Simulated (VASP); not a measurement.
# SnO (I-4m2) in VASP: single point with PBE

Aim: the single point of SnO with PBE.

Everything below comes from runs of VASP 6.6.1. Logs are shortened: lines on timing, memory, paths and dates and some standing lists are left out, and cuts for length are marked.

### Step 1. The cell of the first run

The structure is tetragonal, space group I-4m2 (No. 119). The conventional cell has a = 3.627 Å, b = 3.627 Å, c = 5.930 Å, α = 90.00°, β = 90.00°, γ = 90.00°. Sn (site symmetry -4m2) has 4 O at 2.34 Å within 3.1 Å. Within 3.1 Å of O (site symmetry -4m2) lie 4 Sn at 2.34 Å.

### Step 2. Single point, PBE (epitaxial xy strain -5.3%)

Input file INCAR:

```
SYSTEM = SnO
  ALGO = Normal
  EDIFF = 1E-6
  ENCUT = 600
  GGA = PE
  GGA_COMPAT = .FALSE.
  ISIF = 2
  ISMEAR = -1
  LASPH = .TRUE.
  LCHARG = .FALSE.
  LREAL = .FALSE.
  LWAVE = .FALSE.
  NBANDS = 17
  NELM = 120
  PREC = Accurate
  SIGMA = 0.02
```

Input file KPOINTS:

```
k-points
0
G
  8 8 8
  0 0 0
```

Input file POSCAR:

```
SnO
1.0
    0.0000000000      2.5644085161      2.9648292222
    2.5644085161      0.0000000000      2.9648292222
    2.5644085161      2.5644085161      0.0000000000
Sn O
1 1
Direct
    0.0000000000      0.0000000000      0.0000000000
    0.2500000000      0.2500000000      0.2500000000
```

Potentials or basis: VASP PAW PBE potentials, release 64 (Sn_d, O).

On the command line:

```
$ cat potpaw_PBE.64/Sn_d/POTCAR potpaw_PBE.64/O/POTCAR > POTCAR
$ mpirun -np 1 vasp_std > vasp.out
```

OUTCAR:

```text
SYSTEM = SnO
   EDIFF = 1E-6
   ENCUT = 600
   GGA = PE
   ISIF = 2
   ISMEAR = -1
   LASPH = .TRUE.
   LREAL = .FALSE.
   NELM = 120
   PREC = Accurate

 ion  position               nearest neighbor table
   1  0.000  0.000  0.000-   2 2.34   2 2.34   2 2.34   2 2.34
   2  0.250  0.250  0.250-   1 2.34   1 2.34   1 2.34   1 2.34

  LATTYP: Found a body centered tetragonal cell.
 ALAT       =     3.6266213029
 C/A-ratio  =     1.6350365668

  Lattice vectors:

 A1 = (  -2.5644085161,   0.0000000000,   2.9648292222)
 A2 = (   2.5644085161,   0.0000000000,   2.9648292222)
 A3 = (   0.0000000000,   2.5644085161,  -2.9648292222)

Analysis of symmetry for initial positions (statically):
=====================================================================
 Subroutine PRICEL returns:
 Original cell was already a primitive cell.

 Routine SETGRP: Setting up the symmetry group for a
 body centered tetragonal supercell.

 Subroutine GETGRP returns: Found  8 space group operations
 (whereof  8 operations were pure point group operations)
 out of a pool of 16 trial point group operations.

The static configuration has the point symmetry D_2d.

Analysis of symmetry for dynamics (positions and initial velocities):
=====================================================================
 Subroutine PRICEL returns:
 Original cell was already a primitive cell.

 Routine SETGRP: Setting up the symmetry group for a
 body centered tetragonal supercell.

 Subroutine GETGRP returns: Found  8 space group operations
 (whereof  8 operations were pure point group operations)
 out of a pool of 16 trial point group operations.

The dynamic configuration has the point symmetry D_2d.

 Subroutine INISYM returns: Found  8 space group operations
 (whereof  8 operations are pure point group operations),
 and found     1 'primitive' translations

----------------------------------------------------------------------------------------

                                     Primitive cell

  volume of cell :      38.9946

  direct lattice vectors                    reciprocal lattice vectors
     0.000000000  2.564408516  2.964829222    -0.194976735  0.194976735  0.168643778
     2.564408516  0.000000000  2.964829222     0.194976735 -0.194976735  0.168643778
     2.564408516  2.564408516  0.000000000     0.194976735  0.194976735 -0.168643778

  length of vectors
     3.920000428  3.920000428  3.626621303     0.323222181  0.323222181  0.323222181

  position of ions in fractional coordinates (direct lattice)
     0.000000000  0.000000000  0.000000000
     0.250000000  0.250000000  0.250000000

  ion indices of the primitive-cell ions
   primitive index   ion index
                 1           1
                 2           2

----------------------------------------------------------------------------------------

 KPOINTS: k-points

Automatic generation of k-mesh.
 Grid dimensions read from file:
 generate k-points for:    8    8    8

 Generating k-lattice:

  Cartesian coordinates                     Fractional coordinates (reciprocal lattice)
    -0.024372092  0.024372092  0.021080472     0.125000000  0.000000000  0.000000000
     0.024372092 -0.024372092  0.021080472     0.000000000  0.125000000  0.000000000
     0.024372092  0.024372092 -0.021080472     0.000000000  0.000000000  0.125000000

  Length of vectors
     0.040402773  0.040402773  0.040402773

  Shift w.r.t. Gamma in fractional coordinates (k-lattice)
     0.000000000  0.000000000  0.000000000

 Subroutine IBZKPT returns following result:
 ===========================================

 Found     59 irreducible k-points:

 Following reciprocal coordinates:
            Coordinates               Weight
  0.000000  0.000000  0.000000      1.000000
  0.125000  0.000000  0.000000      8.000000
  0.250000  0.000000  0.000000      8.000000
  0.375000 -0.000000  0.000000      8.000000
  0.500000  0.000000  0.000000      4.000000
  0.125000  0.125000  0.000000      2.000000
[... 16 lines left out ...]
  0.250000  0.000000  0.125000     16.000000
  0.375000 -0.000000  0.125000     16.000000
 [... further k-points ...]
   k-points           NKPTS =     59   k-points in BZ     NKDIM =     59   number of bands    NBANDS=     17
   number of dos      NEDOS =    301   number of ions     NIONS =      2
   total plane-waves  NPLWV =  30720
   dimension x,y,z NGX =    32 NGY =   32 NGZ =   30
   dimension x,y,z NGXF=    64 NGYF=   64 NGZF=   60
   ions per type =               1   1
   NGX,Y,Z   is equivalent  to a cutoff of  13.57, 13.57, 13.75 a.u.
   NGXF,Y,Z  is equivalent  to a cutoff of  27.14, 27.14, 27.50 a.u.
 SYSTEM =  SnO
   PREC   = accura    normal or accurate (medium, high low for compatibility)
   ISTART =      0    job   : 0-new  1-cont  2-samecut
   ICHARG =      2    charge: 1-file 2-atom 10-const
   ISPIN  =      1    spin polarized calculation?
   LNONCOLLINEAR =      F non collinear calculations
   LSORBIT =      F    spin-orbit coupling
   LASPH  =      T    aspherical Exc in radial PAW
   ENCUT  =  600.0 eV  44.10 Ry    6.64 a.u.   7.83  7.83  7.24*2*pi/ulx,y,z
   NELM   =    120;   NELMIN=  2; NELMDL= -5     # of ELM steps
   EDIFF  = 0.1E-05   stopping-criterion for ELM
   LREAL  =      F    real-space projection
   EDIFFG = 0.1E-04   stopping-criterion for IOM
   NSW    =      0    number of steps for IOM
   IBRION =     -1    ionic relax: 0-MD 1-quasi-New 2-CG
   NFREE  =      0    steps in history (QN), initial steepest desc. (CG)
   ISIF   =      2    stress and relaxation
   ISYM   =      2    0-nonsym 1-usesym 2-fastsym
   POTIM  = 0.5000    time-step for ionic-motion
   TEBEG  =    0.0;   TEEND  =   0.0 temperature during run
   PSTRESS=    0.0 pullay stress
   NELECT =      20.0000    total number of electrons
   NUPDOWN=      -1.0000    fix difference up-down
   EMIN   =  10.00;   EMAX   =-10.00  energy-range for DOS
   EFERMI =   0.00;   METHOD = LEGACY
   ISMEAR =    -1;   SIGMA  =   0.02  broadening in eV -4-tet -1-fermi 0-gaus
   EFERMI_NEDOS =   21; number of points for ismear=-14 and -15
   IALGO  =     38    algorithm
   IMIX   =      4    mixing-type and parameters
     AMIX     =   0.40;   BMIX     =  1.00
     AMIX_MAG =   1.60;   BMIX_MAG =  1.00
  volume/ion in A,a.u.               =      19.50       131.57
  Fermi-wavevector in a.u.,A,eV,Ry     =   1.310439  2.476371 23.364608  1.717250
  Thomas-Fermi vector in A             =   2.440969
   LORBIT       =      0    0 simple, 1 ext, 2 COOP (PROOUT), +10 PAW based schemes
   GGA     = PE    functional components
   LHFCALC =     F    Hartree Fock is set to
   AEXX    =    0.0000 exact exchange contribution
   IVDW    =     0    specifies the selected vdW correction
   LEPSILON=     F    determine dielectric tensor
   LRPA    =     F    only Hartree local field effects (RPA)
 non-spin polarized calculation
  energy-cutoff  :      600.00
  volume of cell :       38.99
 maximum number of plane-waves:      1320
   NGX = 15   NGY = 15   NGZ = 15

 number of electron      20.0000000 magnetization

 Free energy of the ion-electron system (eV)
  ---------------------------------------------------
  ext. energy  EPLUGINS =         0.00000000
  ---------------------------------------------------
  free energy    TOTEN  =       -10.43670589 eV

  energy without entropy =      -10.43621729  energy(sigma->0) =      -10.43646159

 E-fermi :   6.3174     XC(G=0):  -9.7613

 val. band max:        6.2476408815   @ k =  -0.2500   0.2500   0.5000
 cond. band min:       6.3325890388   @ k =  -0.2500   0.5000   0.2500
 fundamental gap:      0.0849481573
 Fermi energy:         6.3174058961

 k-point     1 :       0.0000    0.0000    0.0000
  band No.  band energies     occupation
      1     -15.5147      2.00000
      2     -15.4545      2.00000
      3     -15.4545      2.00000
      4     -15.4395      2.00000
      5     -15.4220      2.00000
      6     -12.7054      2.00000
[... 9 lines left out ...]
     16      17.0287      0.00000
     17      18.9376      0.00000

 k-point     2 :       0.1250    0.0000    0.0000
  band No.  band energies     occupation
      1     -15.5161      2.00000
      2     -15.4695      2.00000
      3     -15.4507      2.00000
      4     -15.4343      2.00000
      5     -15.4239      2.00000
      6     -12.6179      2.00000
[... 9 lines left out ...]
     16      18.0882      0.00000
     17      18.3271      0.00000

 k-point     3 :       0.2500    0.0000    0.0000
  band No.  band energies     occupation
      1     -15.5448      2.00000
      2     -15.4790      2.00000
      3     -15.4454      2.00000
      4     -15.4241      2.00000
      5     -15.4209      2.00000
      6     -12.3990      2.00000
[... 9 lines left out ...]
     16      17.6752      0.00000
     17      18.7975      0.00000

 k-point     4 :       0.3750   -0.0000    0.0000
  band No.  band energies     occupation
      1     -15.5865      2.00000
      2     -15.4783      2.00000
      3     -15.4477      2.00000
      4     -15.4169      2.00000
      5     -15.4026      2.00000
      6     -12.1674      2.00000
[... 9 lines left out ...]
     16      17.6484      0.00000
     17      19.0893      0.00000
[... 343 lines left out ...]
      1     -15.4978      2.00000
      2     -15.4920      2.00000
      3     -15.4493      2.00000
      4     -15.4337      2.00000
      5     -15.4258      2.00000
      6     -12.5797      2.00000
[... 9 lines left out ...]
     16      17.3537      0.00000
     17      18.1180      0.00000

 k-point    23 :       0.2500    0.0000    0.1250
  band No.  band energies     occupation
      1     -15.5383      2.00000
      2     -15.4778      2.00000
      3     -15.4448      2.00000
      4     -15.4344      2.00000
      5     -15.4194      2.00000
      6     -12.3996      2.00000
[... 9 lines left out ...]
     16      18.3522      0.00000
     17      19.2835      0.00000

 k-point    24 :       0.3750   -0.0000    0.1250
  band No.  band energies     occupation
      1     -15.5837      2.00000
      2     -15.4690      2.00000
      3     -15.4475      2.00000
      4     -15.4279      2.00000
      5     -15.4039      2.00000
      6     -12.1721      2.00000
[... 9 lines left out ...]
     16      18.5532      0.00000
     17      19.6222      0.00000

 [... further k-points ...]
[... 5 lines left out ...]
  --------------------------------------------------------------------------------------
  -------------------------------------------------------------------------------------
  Total        0.6002469      0.6002469      0.6337052      0.0000000      0.0000000      0.0000000
  in kB       24.6624620     24.6624620     26.0371671      0.0000000      0.0000000      0.0000000
  external PRESSURE =      25.1206970 kB  Pullay stress =       0.0000000 kB

 VOLUME and BASIS-vectors are now :
 -----------------------------------------------------------------------------
  energy-cutoff  :      600.00
  volume of cell :       38.99
      direct lattice vectors                 reciprocal lattice vectors
     0.000000000  2.564408516  2.964829222    -0.194976735  0.194976735  0.168643778
     2.564408516  0.000000000  2.964829222     0.194976735 -0.194976735  0.168643778
     2.564408516  2.564408516  0.000000000     0.194976735  0.194976735 -0.168643778

 POSITION                                       TOTAL-FORCE (eV/Angst)
 -----------------------------------------------------------------------------------
      0.00000      0.00000      0.00000         0.000000      0.000000      0.000000
      1.28220      1.28220      1.48241        -0.000000     -0.000000      0.000000
 -----------------------------------------------------------------------------------
    total drift:                                0.000002      0.000002     -0.000002

  FREE ENERGIE OF THE ION-ELECTRON SYSTEM (eV)
  ---------------------------------------------------
  free  energy   TOTEN  =       -10.4367058864 eV

  energy  without entropy=      -10.4362172941  energy(sigma->0) =      -10.43646159
```

Wall time 35 s (1 thread of Intel Xeon 8481C, shared host); peak memory 0.21 GiB.

Results:

```yaml
Free_energy: -10.4367 eV
Pressure: 2.5 GPa
Band_gap_on_the_k_mesh: zero (bands 10 and 11 overlap by 0.43 eV)
```

Levels at points of the mesh, in eV from the Fermi level:
| k point | band 7 | band 8 | band 9 | band 10 | band 11 | band 12 | band 13 | band 14 |
| --- | --- | --- | --- | --- | --- | --- | --- | --- |
| (0.00, 0.00, 0.00) | -6.39 | -4.06 | -3.54 | -3.54 | 4.51 | 4.51 | 4.80 | 9.13 |
| (0.50, 0.00, 0.00) | -8.05 | -4.43 | -3.83 | -2.51 | 1.59 | 4.26 | 5.33 | 8.42 |
| (0.50, 0.50, 0.00) | -8.56 | -4.50 | -4.50 | -0.47 | 0.09 | 5.64 | 5.70 | 5.70 |
| (0.50, 0.00, 0.50) | -7.49 | -5.12 | -4.99 | -0.71 | -0.34 | 4.16 | 5.45 | 5.97 |

Caveat: the cell differs from its parent crystal (epitaxial xy strain -5.3%); the structure was generated, so it needn't be the stable form of SnO; semilocal functionals underestimate gaps, and a narrow one can read as zero; spin-orbit coupling is left out, which moves the levels of the heavy elements.

The gap in the log of VASP goes by the Fermi energy; the results here count the filled bands.